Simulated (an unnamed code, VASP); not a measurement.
**One calculation of Pb, two programs**

The input INCAR:

```
SYSTEM = Pb
ALGO = Normal
EDIFF = 1E-6
ENCUT = 500
GGA = PS
GGA_COMPAT = .FALSE.
ISIF = 2
ISMEAR = -1
LASPH = .TRUE.
LCHARG = .TRUE.
LELF = .TRUE.
LREAL = .FALSE.
LVHAR = .TRUE.
LWAVE = .FALSE.
NBANDS = 13
NELM = 120
PREC = Accurate
SIGMA = 0.05
```

Contents of KPOINTS:

```
k-points
0
G
  8 8 8
  0 0 0
```

Contents of POSCAR:

```
Pb
1.0
   -0.0247502000      2.4750200000      2.4750200000
    2.4750200000     -0.0247502000      2.4750200000
    2.4502698000      2.4502698000      0.0000000000
Pb
1
Direct
    0.0000000000      0.0000000000      0.0000000000
```

File input.yaml:

```yaml
crystal:
  lattice:
    - [-0.0247502, 2.47502, 2.47502]
    - [2.47502, -0.0247502, 2.47502]
    - [2.4502698, 2.4502698, 0.0]
  atoms:
    - { symbol: Pb, position: [0.0, 0.0, 0.0] }
hamiltonian:
  xc: pbesol
  pseudopotentials: { kind: paw }
kpoints:
  mp_grid: { grid: [8, 8, 8] }
  band_path:
    path:
      - [[0.0, 0.0, 0.0], [-0.3725125, -0.3725125, -0.745025], [-0.495, -0.250025, -0.745025], [-0.5, 0.0, -0.5], [-0.25, 0.25, -0.5], [0.0, 0.0, -0.5], [0.3725125, 0.3725125, -0.254975], [0.5, 0.5, 0.0], [0.0, 0.0, 0.0], [-0.3775125, 0.3775125, 0.0], [0.0, 0.5, 0.0], [-0.25, 0.25, -0.5]]
      - [[-0.505, 0.250025, -0.254975], [-0.3775125, 0.3775125, 0.0]]
      - [[0.3775125, 0.6224875, 0.0], [0.5, 0.5, 0.0]]
    npoints: 14
scf:
  occupations: { method: fermi_dirac, width: 0.05 }
  n_extra_bands: 6
output:
  forces: true
  stress: true
  eigenvalues: true
  fatbands: false
```

Alike in both runs: functional PBEsol; k mesh 8 × 8 × 8; occupations fermi-dirac, width 0.05 eV; no spin polarisation.

|  | VASP | unnamed code |
| --- | --- | --- |
| version | VASP 6.6.1 | unnamed code |
| potentials or method | VASP PAW PBE potentials, release 64 (Pb_d) | unnamed-code PAW |
| plane-wave cutoff (eV) | 500 | 420 |
| valence electrons in the cell | 14 | 14 |
| task | single point | band structure |

|  | VASP | unnamed code | unnamed code less VASP |
| --- | --- | --- | --- |
| gap on the k mesh at the Fermi level (eV) | none | none | - |
| pressure (GPa) | -0.4 | -0.3 | +0.08 |
| traceless stress, the component that is largest in VASP (GPa) | 0.54 | 0.53 | -0.006 |

VASP's potentials were made for PBE, not for PBEsol. A gap of «none» marks a metal or a gap that the smearing closes. The functional is the same, so the differences come from potentials, cutoffs and numerics.

Neither program's run includes spin-orbit coupling.

Time and hardware:

- unnamed code: 1.5 s of wall time on 2 threads of an Intel Xeon Platinum 8488C (Sapphire Rapids), started by `dft run input.yaml --threads 2 --pin off --max-ram 5632MiB --backend cpu --events-out ev --progress --plain --runs-dir out`.

Each run was timed once on a host shared with other jobs, which can slow it. A run may also have computed things that aren't shown. The unnamed code was a development build.
